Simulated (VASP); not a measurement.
# Mg4S in VASP: further runs

The runs below take Mg4S through single point, with PBE.

All numbers are computed with VASP 6.6.1; they aren't measurements. Logs are shortened: lines on timing, memory, paths and dates and some standing lists are left out, and cuts for length are marked.

### Step 1. The cell of the first run

The structure is tetragonal, space group P4/mmm (No. 123). The conventional cell has a = 4.257 Å, b = 4.257 Å, c = 6.634 Å, α = 90.00°, β = 90.00°, γ = 90.00°. Within 3.7 Å of Mg (site symmetry 2mm) lie 2 S at 2.80 Å and 6 Mg at 2.99 to 3.64 Å. S (site symmetry 4/mmm) has 8 Mg at 2.80 Å within 3.7 Å.

The cell was generated, and may not be a known phase.

### Step 2. Single point, PBE

The input, INCAR:

```
SYSTEM = Mg4S
  PREC = Accurate
  ENCUT = 600
  EDIFF = 1E-6
  ISMEAR = 0
  SIGMA = 0.2
  LREAL = .False.
  LASPH = .True.
  NELM = 120
  ALGO = Normal
  ISIF = 2
  LWAVE = .False.
  LCHARG = .False.
  GGA = PE
  NBANDS = 15
  GGA_COMPAT = .False.
```

The input, KPOINTS:

```
Automatic mesh
0
Gamma
  4 4 4
  0 0 0
```

The input, POSCAR:

```
Mg4S
1.0
    4.2565541183      0.0000000000      0.0000000000
    0.0000000000      4.2565541183      0.0000000000
    0.0000000000      0.0000000000      6.6335665956
Mg S
4 1
Direct
    0.0000000000      0.5000000000      0.7256516819
    0.5000000000      0.0000000000      0.7256516819
    0.0000000000      0.5000000000      0.2743483181
    0.5000000000      0.0000000000      0.2743483181
    0.0000000000      0.0000000000      0.0000000000
```

Potentials or basis: VASP PAW PBE potentials, release 64 (Mg, S).

The run is started by

```
$ cat potpaw_PBE.64/Mg/POTCAR potpaw_PBE.64/S/POTCAR > POTCAR
$ mpirun -np 1 vasp_std > vasp.out
```

OUTCAR:

```text
SYSTEM = Mg4S
   PREC = Accurate
   ENCUT = 600
   EDIFF = 1E-6
   ISMEAR = 0
   LREAL = .False.
   LASPH = .True.
   NELM = 120
   ISIF = 2
   GGA = PE

 ion  position               nearest neighbor table
   1  0.000  0.500  0.726-   5 2.80   5 2.80   3 2.99   2 3.01   2 3.01   2 3.01   2 3.01   3 3.64

   2  0.500  0.000  0.726-   5 2.80   5 2.80   4 2.99   1 3.01   1 3.01   1 3.01   1 3.01   4 3.64

   3  0.000  0.500  0.274-   5 2.80   5 2.80   1 2.99   4 3.01   4 3.01   4 3.01   4 3.01   1 3.64

   4  0.500  0.000  0.274-   5 2.80   5 2.80   2 2.99   3 3.01   3 3.01   3 3.01   3 3.01   2 3.64

   5  0.000  0.000  0.000-   1 2.80   2 2.80   3 2.80   4 2.80   1 2.80   3 2.80   2 2.80   4 2.80

  LATTYP: Found a simple tetragonal cell.
 ALAT       =     4.2565541183
 C/A-ratio  =     1.5584358641

  Lattice vectors:

 A1 = (   4.2565541183,   0.0000000000,   0.0000000000)
 A2 = (   0.0000000000,   4.2565541183,   0.0000000000)
 A3 = (   0.0000000000,   0.0000000000,   6.6335665956)

Analysis of symmetry for initial positions (statically):
=====================================================================
 Subroutine PRICEL returns:
 Original cell was already a primitive cell.

 Routine SETGRP: Setting up the symmetry group for a
 simple tetragonal supercell.

 Subroutine GETGRP returns: Found 16 space group operations
 (whereof 16 operations were pure point group operations)
 out of a pool of 16 trial point group operations.

The static configuration has the point symmetry D_4h.

Analysis of symmetry for dynamics (positions and initial velocities):
=====================================================================
 Subroutine PRICEL returns:
 Original cell was already a primitive cell.

 Routine SETGRP: Setting up the symmetry group for a
 simple tetragonal supercell.

 Subroutine GETGRP returns: Found 16 space group operations
 (whereof 16 operations were pure point group operations)
 out of a pool of 16 trial point group operations.

The dynamic configuration has the point symmetry D_4h.

 Subroutine INISYM returns: Found 16 space group operations
 (whereof 16 operations are pure point group operations),
 and found     1 'primitive' translations

----------------------------------------------------------------------------------------

                                     Primitive cell

  volume of cell :     120.1886

  direct lattice vectors                    reciprocal lattice vectors
     4.256554118  0.000000000  0.000000000     0.234931819  0.000000000  0.000000000
[... 101 lines left out ...]
   EFERMI_NEDOS =   21; number of points for ismear=-14 and -15
   IALGO  =     38    algorithm
   IMIX   =      4    mixing-type and parameters
     AMIX     =   0.40;   BMIX     =  1.00
     AMIX_MAG =   1.60;   BMIX_MAG =  1.00
  volume/ion in A,a.u.               =      24.04       162.21
  Fermi-wavevector in a.u.,A,eV,Ry     =   0.799521  1.510875  8.697297  0.639233
  Thomas-Fermi vector in A             =   1.906640
   LORBIT       =      0    0 simple, 1 ext, 2 COOP (PROOUT), +10 PAW based schemes
   GGA     = PE    functional components
   LHFCALC =     F    Hartree Fock is set to
   AEXX    =    0.0000 exact exchange contribution
   IVDW    =     0    specifies the selected vdW correction
   LEPSILON=     F    determine dielectric tensor
   LRPA    =     F    only Hartree local field effects (RPA)
 non-spin polarized calculation
 Gauss-broadening in eV      SIGMA  =   0.20
  energy-cutoff  :      600.00
  volume of cell :      120.19
 maximum number of plane-waves:      4026
 NGX is ok and might be reduce to    36

 number of electron      14.0000000 magnetization

 Free energy of the ion-electron system (eV)
  ---------------------------------------------------
  ext. energy  EPLUGINS =         0.00000000
  ---------------------------------------------------
  free energy    TOTEN  =       -10.68022666 eV

  energy without entropy =      -10.64160789  energy(sigma->0) =      -10.66091728

 E-fermi :   2.8216     XC(G=0):  -8.3777

 val. band max:        2.7386670005   @ k =   0.2500   0.2500   0.0000
 cond. band min:       2.9760741216   @ k =   0.2500   0.2500   0.2500
 fundamental gap:      0.2374071211
 Fermi energy:         2.8215924921

 k-point     1 :       0.0000    0.0000    0.0000
  band No.  band energies     occupation
      1     -10.9581      2.00000
      2      -2.9132      2.00000
      3      -2.1758      2.00000
      4      -0.9533      2.00000
      5      -0.9533      2.00000
      6       2.5047      1.97496
      7       2.9818      0.25736
      8       4.4036      0.00000
      9       5.4410      0.00000
     10       5.4410      0.00000
     11       5.8328      0.00000
     12       5.8328      0.00000
     13       6.6361      0.00000
     14       6.7529      0.00000
[... 293 lines left out ...]
      2      -2.3705      2.00000
      3      -2.3705      2.00000
      4      -2.0452      2.00000
      5       1.2182      2.00000
      6       1.2182      2.00000
      7       1.7358      2.00000
      8       1.8531      2.00000
      9       3.5465      0.00000
     10       4.6341      0.00000
     11       5.8695      0.00000
     12       5.8695      0.00000
     13       6.5426      0.00000
     14       6.5426      0.00000
     15       8.4389      0.00000

------------------------ aborting loop because EDIFF is reached ----------------------------------------

  FORCE on cell =-STRESS in cart. coord.  units (eV):
  Direction    XX          YY          ZZ          XY          YZ          ZX
  --------------------------------------------------------------------------------------
  -------------------------------------------------------------------------------------
  Total       -0.1266016     -0.1266016     -0.1190838      0.0000000      0.0000000      0.0000000
  in kB       -1.6876656     -1.6876656     -1.5874496      0.0000000      0.0000000      0.0000000
  external PRESSURE =      -1.6542603 kB  Pullay stress =       0.0000000 kB

 VOLUME and BASIS-vectors are now :
 -----------------------------------------------------------------------------
  energy-cutoff  :      600.00
  volume of cell :      120.19
      direct lattice vectors                 reciprocal lattice vectors
     4.256554118  0.000000000  0.000000000     0.234931819  0.000000000  0.000000000
     0.000000000  4.256554118  0.000000000     0.000000000  0.234931819  0.000000000
     0.000000000  0.000000000  6.633566596     0.000000000  0.000000000  0.150748468

 POSITION                                       TOTAL-FORCE (eV/Angst)
 -----------------------------------------------------------------------------------
      0.00000      2.12828      4.81366         0.000000      0.000000     -0.025963
      2.12828      0.00000      4.81366         0.000000      0.000000     -0.025963
      0.00000      2.12828      1.81991         0.000000     -0.000000      0.025963
      2.12828      0.00000      1.81991         0.000000     -0.000000      0.025963
      0.00000      0.00000      0.00000         0.000000      0.000000      0.000000
 -----------------------------------------------------------------------------------
    total drift:                                0.000000     -0.000000     -0.000000

  FREE ENERGIE OF THE ION-ELECTRON SYSTEM (eV)
  ---------------------------------------------------
  free  energy   TOTEN  =       -10.6802266569 eV

  energy  without entropy=      -10.6416078933  energy(sigma->0) =      -10.66091728
```

OSZICAR:

```text
N       E                     dE             d eps       ncg     rms          rms(c)
DAV:   1     0.274814442812E+02    0.27481E+02   -0.47205E+03   540   0.775E+02
DAV:   2    -0.727114185512E+01   -0.34753E+02   -0.31224E+02   762   0.929E+01
DAV:   3    -0.110323302170E+02   -0.37612E+01   -0.37306E+01   701   0.285E+01
DAV:   4    -0.110840637449E+02   -0.51734E-01   -0.51717E-01   610   0.413E+00
DAV:   5    -0.110847961249E+02   -0.73238E-03   -0.73235E-03   729   0.519E-01    0.728E+00
DAV:   6    -0.107208743986E+02    0.36392E+00   -0.72300E-01   638   0.377E+00    0.461E+00
DAV:   7    -0.106869955168E+02    0.33879E-01   -0.18963E-01   610   0.195E+00    0.176E+00
DAV:   8    -0.106803535752E+02    0.66419E-02   -0.19027E-02   669   0.725E-01    0.216E-01
DAV:   9    -0.106802087464E+02    0.14483E-03   -0.32980E-03   695   0.313E-01    0.682E-02
DAV:  10    -0.106802200421E+02   -0.11296E-04   -0.37177E-04   645   0.111E-01    0.695E-02
DAV:  11    -0.106802264549E+02   -0.64127E-05   -0.14491E-05   673   0.197E-02    0.222E-02
DAV:  12    -0.106802266569E+02   -0.20205E-06   -0.59759E-06   659   0.108E-02
   1 F= -.10680227E+02 E0= -.10660917E+02  d E =-.386188E-01
```

Wall time 40 s (1 thread of Intel Xeon (Emerald Rapids), shared host); peak memory 0.25 GiB.

What came out:

```yaml
Free_energy: -10.6802 eV
Pressure: -0.2 GPa
Largest_force: 0.026 eV/Å
Band_gap_on_the_k_mesh: zero (bands 7 and 8 overlap by 2.62 eV)
```

Forces in eV/Å, atoms in the order of the input:
```
Mg   0.000  0.000 -0.026
Mg   0.000  0.000 -0.026
Mg   0.000  0.000  0.026
Mg   0.000  0.000  0.026
S    0.000  0.000  0.000
```

Caveat: the k points lie up to 0.37 Å⁻¹ apart, too coarse for converged energies and pressures of a metal.

### Step 3. Single point, PBE

The input, INCAR:

```
PREC     = Accurate       # precision mode
ENCUT    = 600            # plane-wave cutoff, eV
EDIFF    = 1E-6           # SCF threshold, eV
ISMEAR   = 0              # smearing method
SIGMA    = 0.2            # smearing width, eV
LREAL    = F              # projectors in reciprocal space
LASPH    = T              # aspherical terms in the spheres
NELM     = 120            # most SCF steps
ALGO     = Normal         # electronic algorithm
ISIF     = 2              # what is computed and relaxed
LWAVE    = F              # write WAVECAR
LCHARG   = T              # write CHGCAR
GGA      = PE             # functional
LELF     = T              # ELF
LVHAR    = T            
NBANDS   = 25             # bands
GGA_COMPAT= F
```

The input, KPOINTS:

```
regular mesh
0
Gamma
  4 4 2
```

The input, POSCAR:

```
Mg4S
1.0
    5.1803192236      0.0000000000      0.0000000000
    0.0000000000      5.1803192236      0.0000000000
    0.0000000000      0.0000000000      8.2983990990
Mg S
8 2
Direct
    0.0000000000      0.0000000000      0.0000000000
    0.5000000000      0.5000000000      0.0000000000
    0.5000000000      0.0000000000      0.1945072771
    0.0000000000      0.5000000000      0.8054927229
    0.0000000000      0.0000000000      0.5000000000
    0.5000000000      0.5000000000      0.5000000000
    0.5000000000      0.0000000000     -0.1925828305
    0.0000000000      0.5000000000      1.1925828305
    0.5000000000      0.0000000000      0.5009445918
    0.0000000000      0.5000000000      0.4990554082
```

Potentials or basis: VASP PAW PBE potentials, release 64 (Mg, S).

The run is started by

```
$ cat potpaw_PBE.64/Mg/POTCAR potpaw_PBE.64/S/POTCAR > POTCAR
$ mpirun -np 1 vasp_std > vasp.out
```

It took 1.8 min on 1 thread of Intel Xeon (Emerald Rapids), shared host; peak memory 0.36 GiB.

Results (log left out):

```
Free energy            : -24.1062 eV
Pressure               : -0.1 GPa
Largest force          : 0.062 eV/Å
Band gap on the k mesh : zero (bands 14 and 15 overlap by 1.09 eV)
```

Forces on the atoms (eV/Å):
```
Mg   0.000  0.000  0.000
Mg   0.000  0.000  0.000
Mg   0.000  0.000 -0.062
Mg   0.000  0.000  0.062
Mg   0.000  0.000  0.000
Mg   0.000  0.000  0.000
Mg   0.000  0.000  0.024
Mg   0.000  0.000 -0.024
S    0.000  0.000 -0.015
S    0.000  0.000  0.015
```

Levels at points of the mesh, in eV from the Fermi level:
```csv
k point,band 10,band 11,band 12,band 13,band 14,band 15,band 16,band 17,band 18,band 19
"(0.00, 0.00, 0.00)",-1.89,-1.23,-0.97,-0.92,-0.92,-0.75,0.57,0.57,0.89,1.19
"(0.50, 0.00, 0.00)",-4.57,-1.34,-1.34,0.34,0.34,0.55,0.55,1.51,1.51,1.87
"(0.50, 0.50, 0.00)",-3.34,-3.12,-3.12,-1.75,-1.75,0.61,0.61,1.92,1.92,2.66
"(0.00, 0.00, 0.50)",-3.56,-1.17,-1.17,-0.96,-0.47,-0.27,0.63,1.51,1.80,1.80
"(0.50, 0.00, 0.50)",-4.05,-1.89,-1.89,0.11,0.11,0.25,0.25,2.04,2.04,2.24
"(0.50, 0.50, 0.50)",-3.34,-3.04,-3.04,-0.69,-0.69,-0.59,-0.59,0.56,0.56,3.16
```

Caveat: the k points lie up to 0.38 Å⁻¹ apart, too coarse for converged energies and pressures of a metal.

### Step 4. Single point, PBE

This run uses another cell than the first one, of 22.27 Å³/atom.

The input, INCAR:

```
SYSTEM = Mg4S
PREC = Accurate
ENCUT = 600
EDIFF = 1E-6
ISMEAR = 0
SIGMA = 0.1
LREAL = .FALSE.
LASPH = .TRUE.
NELM = 120
ALGO = Normal
ISIF = 2
LWAVE = .FALSE.
LCHARG = .TRUE.
GGA = PE
LELF = .TRUE.
LVHAR = .TRUE.
NBANDS = 15
GGA_COMPAT = .FALSE.
```

The input, KPOINTS:

```
Automatic mesh
0
G
  6 6 2
  0 0 0
```

The input, POSCAR:

```
Mg4S
1.0
    3.6630388517      0.0000000000      0.0000000000
    0.0000000000      3.6630388517      0.0000000000
    0.0000000000      0.0000000000      8.2983990990
Mg S
4 1
Direct
    0.0000000000      0.0000000000      0.0000000000
    0.5000000000      0.5000000000      0.1935450538
    0.5000000000      0.5000000000      0.8064549462
    0.0000000000      0.0000000000      0.5000000000
    0.5000000000      0.5000000000      0.5000000000
```

The run is started by

```
$ cat potpaw_PBE.64/Mg/POTCAR potpaw_PBE.64/S/POTCAR > POTCAR
$ mpirun -np 1 vasp_std > vasp.out
```

It took 36 s on 1 thread of Intel Xeon 8481C, shared host; peak memory 0.25 GiB.

Results (log left out):

```
Free energy            : -12.1263 eV
Pressure               : -0.1 GPa
Largest force          : 0.042 eV/Å
Band gap on the k mesh : zero (bands 7 and 8 overlap by 1.52 eV)
```

Forces on the atoms (eV/Å):
```
Mg   0.000  0.000  0.000
Mg   0.000  0.000 -0.042
Mg   0.000  0.000  0.042
Mg   0.000  0.000  0.000
S    0.000  0.000  0.000
```

Stress tensor (GPa, compression positive):
```
-0.41  0.00  0.00
 0.00 -0.41  0.00
 0.00  0.00  0.63
```

Levels at points of the mesh, in eV from the Fermi level:
```
           k point  band 5  band 6  band 7  band 8  band 9  band 10
(0.00, 0.00, 0.00)   -3.57   -1.75   -0.84    2.11    2.84     4.17
(0.50, 0.00, 0.00)   -3.23   -2.97   -1.61    0.76    2.05     2.79
(0.50, 0.50, 0.00)   -1.11   -0.77   -0.77   -0.61    0.72     0.72
(0.00, 0.00, 0.50)   -3.57   -3.41    0.74    1.64    2.93     3.91
(0.50, 0.00, 0.50)   -3.23   -2.90   -0.53   -0.44    0.69     3.27
(0.50, 0.50, 0.50)   -1.02   -1.02   -0.85   -0.33   -0.12     1.96
```

Caveat: the k points lie up to 0.38 Å⁻¹ apart, too coarse for converged energies and pressures of a metal.

### Step 5. The runs side by side

```tsv
cell	k mesh	smearing	gap on the mesh (eV)	pressure (GPa)	largest force (eV/Å)
a = 4.257, b = 4.257, c = 6.634 Å, 5 atoms, atomic positions A	4 × 4 × 4	gaussian 0.2 eV	none	-0.2	0.03
a = 5.180, b = 5.180, c = 8.298 Å, 10 atoms, atomic positions B	4 × 4 × 2	gaussian 0.2 eV	none	-0.1	0.06
a = 3.663, b = 3.663, c = 8.298 Å, 5 atoms, atomic positions C	6 × 6 × 2	gaussian 0.1 eV	none	-0.1	0.04
```

Alike in all rows: task single point; level PBE; potentials or basis VASP PAW PBE potentials, release 64 (Mg, S); no spin polarisation; cutoff (eV) 600.

Caveats: all runs use coarse meshes.

Absolute energies hang on the potentials; compare differences alone.

The gap in the log of VASP goes by the Fermi energy; the results here count the filled bands.